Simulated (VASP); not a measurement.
# InGaN2 (P3m1) in VASP: single point with r2SCAN

Aim: the single point of InGaN2 with r2SCAN.

Program: VASP 6.6.1. These are calculated values, not measurements. Logs are shortened: lines on timing, memory, paths and dates and some standing lists are left out, and cuts for length are marked.

## Step 1: The cell of the first run

Symmetry: P3m1, No. 156, trigonal system. The conventional cell has a = 3.399 Å, b = 3.399 Å, c = 5.552 Å, α = 90.00°, β = 90.00°, γ = 120.00°. In (site symmetry 3m) has 4 N at 2.13 to 2.20 Å within 2.8 Å. Within 2.6 Å of Ga (site symmetry 3m) lie 4 N at 1.94 to 2.05 Å. N (site symmetry 3m) has 1 Ga at 1.94 Å and 3 In at 2.13 Å within 2.6 Å. N (site symmetry 3m) has 3 Ga at 2.05 Å and 1 In at 2.20 Å within 2.7 Å.

## Step 2: Single point, r2SCAN

File POSCAR:

```
InGaN2
1.0
    3.3992900000      0.0000000000      0.0000000000
   -1.6996400000      2.9438700000      0.0000000000
    0.0000000000      0.0000000000      5.5516100000
In Ga N
1 1 2
Direct
    0.0000000000      0.0000000000      0.9984000000
    0.6666666667      0.3333333333      0.4953600000
    0.6666666667      0.3333333333      0.1456200000
    0.0000000000      0.0000000000      0.6022200000
```

File INCAR.step1:

```
SYSTEM = InGaN2
ALGO     = Normal         ! electronic algorithm
EDIFF    = 1E-5           ! SCF threshold, eV
ENCUT    = 660            ! plane-wave cutoff, eV
GGA      = PE             ! functional
GGA_COMPAT= .False.      
ISMEAR   = 0              ! smearing method
LASPH    = .True.         ! aspherical terms in the spheres
LCHARG   = .False.        ! write CHGCAR
LREAL    = .False.        ! projectors in reciprocal space
LWAVE    = .True.         ! write WAVECAR
NBANDS   = 26             ! bands
NELM     = 120            ! most SCF steps
PREC     = Accurate       ! precision mode
SIGMA    = 0.01           ! smearing width, eV
```

File INCAR.step2:

```
SYSTEM = InGaN2
ALGO     = Normal         ! electronic algorithm
EDIFF    = 1E-6           ! SCF threshold, eV
ENCUT    = 660            ! plane-wave cutoff, eV
GGA_COMPAT= .False.      
ISIF     = 2              ! what is computed and relaxed
ISMEAR   = 0              ! smearing method
ISTART   = 1            
LASPH    = .True.         ! aspherical terms in the spheres
LCHARG   = .False.        ! write CHGCAR
LMIXTAU  = .True.       
LREAL    = .False.        ! projectors in reciprocal space
LWAVE    = .False.        ! write WAVECAR
METAGGA  = R2SCAN         ! meta-GGA
NBANDS   = 26             ! bands
NELM     = 120            ! most SCF steps
PREC     = Accurate       ! precision mode
SIGMA    = 0.01           ! smearing width, eV
```

File KPOINTS:

```
k-points
0
Gamma
  3 3 2
  0 0 0
```

Potentials or basis: VASP PAW PBE potentials, release 64 (In_d, Ga_d, N).

Run with:

```sh
$ cat potpaw_PBE.64/In_d/POTCAR potpaw_PBE.64/Ga_d/POTCAR potpaw_PBE.64/N/POTCAR > POTCAR
$ cp INCAR.step1 INCAR
$ mpirun -np 1 vasp_std > vasp.out
$ cp INCAR.step2 INCAR
$ mpirun -np 1 vasp_std > vasp.out
```

OUTCAR:

```text
SYSTEM = InGaN2
   EDIFF = 1E-6
   ENCUT = 660
   ISIF = 2
   ISMEAR = 0
   ISTART = 1
   LASPH = .True.
   LREAL = .False.
   METAGGA = R2SCAN
   NELM = 120
   PREC = Accurate

 ion  position               nearest neighbor table
   1  0.000  0.000  0.998-   3 2.13   3 2.13   3 2.13   4 2.20   2 3.39   2 3.39   2 3.39   2 3.41
                             2 3.41   2 3.41
   2  0.667  0.333  0.495-   3 1.94   4 2.05   4 2.05   4 2.05   1 3.39   1 3.39   1 3.39   1 3.41
                             1 3.41   1 3.41
   3  0.667  0.333  0.146-   2 1.94   1 2.13   1 2.13   1 2.13
   4  0.000  0.000  0.602-   2 2.05   2 2.05   2 2.05   1 2.20

  LATTYP: Found a hexagonal cell.
 ALAT       =     3.3992900000
 C/A-ratio  =     1.6331675144

  Lattice vectors:

 A1 = (   3.3992900000,   0.0000000000,   0.0000000000)
 A2 = (  -1.6996400000,   2.9438700000,   0.0000000000)
 A3 = (   0.0000000000,   0.0000000000,   5.5516100000)

Analysis of symmetry for initial positions (statically):
=====================================================================
 Subroutine PRICEL returns:
 Original cell was already a primitive cell.

 Routine SETGRP: Setting up the symmetry group for a
 hexagonal supercell.

 Subroutine GETGRP returns: Found  6 space group operations
 (whereof  6 operations were pure point group operations)
 out of a pool of 24 trial point group operations.

The static configuration has the point symmetry C_3v.

Analysis of symmetry for dynamics (positions and initial velocities):
=====================================================================
 Subroutine PRICEL returns:
 Original cell was already a primitive cell.

 Routine SETGRP: Setting up the symmetry group for a
 hexagonal supercell.

 Subroutine GETGRP returns: Found  6 space group operations
 (whereof  6 operations were pure point group operations)
 out of a pool of 24 trial point group operations.

The dynamic configuration has the point symmetry C_3v.

 Subroutine INISYM returns: Found  6 space group operations
 (whereof  6 operations are pure point group operations),
 and found     1 'primitive' translations

----------------------------------------------------------------------------------------

                                     Primitive cell

  volume of cell :      55.5553

  direct lattice vectors                    reciprocal lattice vectors
     3.399290000  0.000000000  0.000000000     0.294179079  0.169843957  0.000000000
    -1.699640000  2.943870000  0.000000000     0.000000000  0.339688913  0.000000000
     0.000000000  0.000000000  5.551610000     0.000000000  0.000000000  0.180127927

  length of vectors
     3.399290000  3.399286205  5.551610000     0.339688534  0.339688913  0.180127927

  position of ions in fractional coordinates (direct lattice)
     0.000000000  0.000000000  0.998400000
     0.666666667  0.333333333  0.495360000
     0.666666667  0.333333333  0.145620000
     0.000000000  0.000000000  0.602220000

  ion indices of the primitive-cell ions
   primitive index   ion index
                 1           1
                 2           2
                 3           3
                 4           4

----------------------------------------------------------------------------------------

 KPOINTS: k-points

Automatic generation of k-mesh.
 Grid dimensions read from file:
 generate k-points for:    3    3    2

 Generating k-lattice:

  Cartesian coordinates                     Fractional coordinates (reciprocal lattice)
     0.098059693  0.056614652  0.000000000     0.333333333  0.000000000  0.000000000
     0.000000000  0.113229638  0.000000000     0.000000000  0.333333333  0.000000000
     0.000000000  0.000000000  0.090063963     0.000000000  0.000000000  0.500000000

  Length of vectors
     0.113229511  0.113229638  0.090063963

  Shift w.r.t. Gamma in fractional coordinates (k-lattice)
     0.000000000  0.000000000  0.000000000

 Subroutine IBZKPT returns following result:
 ===========================================

 Found      6 irreducible k-points:

 Following reciprocal coordinates:
            Coordinates               Weight
  0.000000  0.000000  0.000000      1.000000
  0.333333  0.000000  0.000000      6.000000
  0.333333  0.333333  0.000000      2.000000
  0.000000  0.000000  0.500000      1.000000
  0.333333  0.000000  0.500000      6.000000
  0.333333  0.333333  0.500000      2.000000
   k-points           NKPTS =      6   k-points in BZ     NKDIM =      6   number of bands    NBANDS=     26
   number of dos      NEDOS =    301   number of ions     NIONS =      4
   total plane-waves  NPLWV =  37632
   dimension x,y,z NGX =    28 NGY =   28 NGZ =   48
   dimension x,y,z NGXF=    56 NGYF=   56 NGZF=   96
   ions per type =               1   1   2
   NGX,Y,Z   is equivalent  to a cutoff of  13.69, 13.69, 14.37 a.u.
   NGXF,Y,Z  is equivalent  to a cutoff of  27.39, 27.39, 28.75 a.u.
 SYSTEM =  InGaN2
   PREC   = accura    normal or accurate (medium, high low for compatibility)
   ISTART =      1    job   : 0-new  1-cont  2-samecut
   ICHARG =      0    charge: 1-file 2-atom 10-const
   ISPIN  =      1    spin polarized calculation?
   LNONCOLLINEAR =      F non collinear calculations
   LSORBIT =      F    spin-orbit coupling
   LASPH  =      T    aspherical Exc in radial PAW
   ENCUT  =  660.0 eV  48.51 Ry    6.96 a.u.   7.12  7.12 11.63*2*pi/ulx,y,z
   NELM   =    120;   NELMIN=  2; NELMDL=  0     # of ELM steps
   EDIFF  = 0.1E-05   stopping-criterion for ELM
   LREAL  =      F    real-space projection
   EDIFFG = 0.1E-04   stopping-criterion for IOM
   NSW    =      0    number of steps for IOM
   IBRION =     -1    ionic relax: 0-MD 1-quasi-New 2-CG
   NFREE  =      0    steps in history (QN), initial steepest desc. (CG)
   ISIF   =      2    stress and relaxation
   ISYM   =      2    0-nonsym 1-usesym 2-fastsym
   POTIM  = 0.5000    time-step for ionic-motion
   TEBEG  =    0.0;   TEEND  =   0.0 temperature during run
   PSTRESS=    0.0 pullay stress
   NELECT =      36.0000    total number of electrons
   NUPDOWN=      -1.0000    fix difference up-down
   EMIN   =  10.00;   EMAX   =-10.00  energy-range for DOS
   EFERMI =   0.00;   METHOD = LEGACY
   ISMEAR =     0;   SIGMA  =   0.01  broadening in eV -4-tet -1-fermi 0-gaus
   EFERMI_NEDOS =   21; number of points for ismear=-14 and -15
   IALGO  =     38    algorithm
   IMIX   =      4    mixing-type and parameters
     AMIX     =   0.40;   BMIX     =  1.00
     AMIX_MAG =   1.60;   BMIX_MAG =  1.00
  volume/ion in A,a.u.               =      13.89        93.73
  Fermi-wavevector in a.u.,A,eV,Ry     =   1.416665  2.677108 27.306060  2.006939
  Thomas-Fermi vector in A             =   2.537976
   LORBIT       =      0    0 simple, 1 ext, 2 COOP (PROOUT), +10 PAW based schemes
   METAGGA = R2SCAN    functional components
   LHFCALC =     F    Hartree Fock is set to
   AEXX    =    0.0000 exact exchange contribution
   IVDW    =     0    specifies the selected vdW correction
   LEPSILON=     F    determine dielectric tensor
   LRPA    =     F    only Hartree local field effects (RPA)
 non-spin polarized calculation
 Gauss-broadening in eV      SIGMA  =   0.01
  energy-cutoff  :      660.00
  volume of cell :       55.56
 maximum number of plane-waves:      2154
   NGX = 15   NGY = 15   NGZ = 23

 number of electron      36.0000006 magnetization

 Free energy of the ion-electron system (eV)
  ---------------------------------------------------
  ext. energy  EPLUGINS =         0.00000000
  ---------------------------------------------------
  free energy    TOTEN  =       -53.23218226 eV

  energy without entropy =      -53.23218226  energy(sigma->0) =      -53.23218226

 E-fermi :   5.6739     XC(G=0): -11.7675

 val. band max:        5.6243005704   @ k =   0.0000   0.0000   0.0000
 cond. band min:       6.1355830802   @ k =   0.0000   0.0000   0.0000
 fundamental gap:      0.5112825098
 Fermi energy:         5.6738605316

 k-point     1 :       0.0000    0.0000    0.0000
  band No.  band energies     occupation
      1     -10.2742      2.00000
      2      -9.9618      2.00000
      3      -8.5183      2.00000
      4      -8.5183      2.00000
      5      -8.4731      2.00000
      6      -8.3669      2.00000
[... 18 lines left out ...]
     25      17.3374      0.00000
     26      17.3374      0.00000

 k-point     2 :       0.3333    0.0000    0.0000
  band No.  band energies     occupation
      1     -10.1637      2.00000
      2      -9.8235      2.00000
      3      -8.4551      2.00000
      4      -8.4532      2.00000
      5      -8.3975      2.00000
      6      -8.3429      2.00000
[... 18 lines left out ...]
     25      16.6875      0.00000
     26      17.9753      0.00000

 k-point     3 :       0.3333    0.3333    0.0000
  band No.  band energies     occupation
      1     -10.1722      2.00000
      2      -9.7529      2.00000
      3      -8.4852      2.00000
      4      -8.3942      2.00000
      5      -8.3786      2.00000
      6      -8.3590      2.00000
[... 18 lines left out ...]
     25      17.0488      0.00000
     26      17.0747      0.00000

 k-point     4 :       0.0000    0.0000    0.5000
  band No.  band energies     occupation
      1     -10.1641      2.00000
      2      -9.8903      2.00000
      3      -8.5178      2.00000
      4      -8.5178      2.00000
      5      -8.3822      2.00000
      6      -8.3822      2.00000
[... 18 lines left out ...]
     25      16.5743      0.00000
     26      16.5744      0.00000

 k-point     5 :       0.3333    0.0000    0.5000
  band No.  band energies     occupation
      1     -10.1421      2.00000
      2      -9.7532      2.00000
      3      -8.4754      2.00000
      4      -8.4375      2.00000
      5      -8.3992      2.00000
      6      -8.3396      2.00000
[... 18 lines left out ...]
     25      16.6342      0.00000
     26      17.2901      0.00000

 k-point     6 :       0.3333    0.3333    0.5000
  band No.  band energies     occupation
      1     -10.1568      2.00000
      2      -9.6998      2.00000
      3      -8.4388      2.00000
      4      -8.4236      2.00000
      5      -8.3983      2.00000
      6      -8.3503      2.00000
[... 18 lines left out ...]
     25      17.8624      0.00000
     26      18.3664      0.00000

------------------------ aborting loop because EDIFF is reached ----------------------------------------

  FORCE on cell =-STRESS in cart. coord.  units (eV):
  Direction    XX          YY          ZZ          XY          YZ          ZX
  --------------------------------------------------------------------------------------
  -------------------------------------------------------------------------------------
  Total       -1.3302399     -1.3302385     -1.8832640     -0.0000023      0.0000000     -0.0000000
  in kB      -38.3631934    -38.3631545    -54.3120250     -0.0000652      0.0000000     -0.0000000
  external PRESSURE =     -43.6794576 kB  Pullay stress =       0.0000000 kB

 VOLUME and BASIS-vectors are now :
 -----------------------------------------------------------------------------
  energy-cutoff  :      660.00
  volume of cell :       55.56
      direct lattice vectors                 reciprocal lattice vectors
     3.399290000  0.000000000  0.000000000     0.294179079  0.169843957  0.000000000
    -1.699640000  2.943870000  0.000000000     0.000000000  0.339688913  0.000000000
     0.000000000  0.000000000  5.551610000     0.000000000  0.000000000  0.180127927

 POSITION                                       TOTAL-FORCE (eV/Angst)
 -----------------------------------------------------------------------------------
      0.00000      0.00000      5.54273        -0.000000      0.000000      0.023248
      1.69965      0.98129      2.75005        -0.000000      0.000000     -0.069696
      1.69965      0.98129      0.80843        -0.000000      0.000000      0.044034
      0.00000      0.00000      3.34329         0.000000     -0.000000      0.002415
 -----------------------------------------------------------------------------------
    total drift:                               -0.000051     -0.000014     -0.005534

  FREE ENERGIE OF THE ION-ELECTRON SYSTEM (eV)
  ---------------------------------------------------
  free  energy   TOTEN  =       -53.2321822586 eV

  energy  without entropy=      -53.2321822586  energy(sigma->0) =      -53.23218226
```

It took 64 s on 1 thread of Intel Xeon Platinum 8375C at 2.90GHz (Ice Lake), shared host; peak memory 0.2 GiB.

Results:

| Item | Value |
| --- | --- |
| Free energy | -53.2322 eV |
| Pressure | -4.4 GPa |
| Largest force | 0.070 eV/Å |
| Band gap on the k mesh | 0.51 eV, direct |

Forces in eV/Å, atoms in the order of the input:
```
In   0.000  0.000  0.023
Ga   0.000  0.000 -0.070
N    0.000  0.000  0.044
N    0.000  0.000  0.002
```

Stress tensor (GPa, compression positive):
```
-3.84  0.00  0.00
 0.00 -3.84  0.00
 0.00  0.00 -5.43
```

Caveat: the k points lie up to 0.71 Å⁻¹ apart; the PAW data sets were made with another functional, which shifts forces and pressure a little; spin-orbit coupling is left out, which moves the levels of the heavy elements.
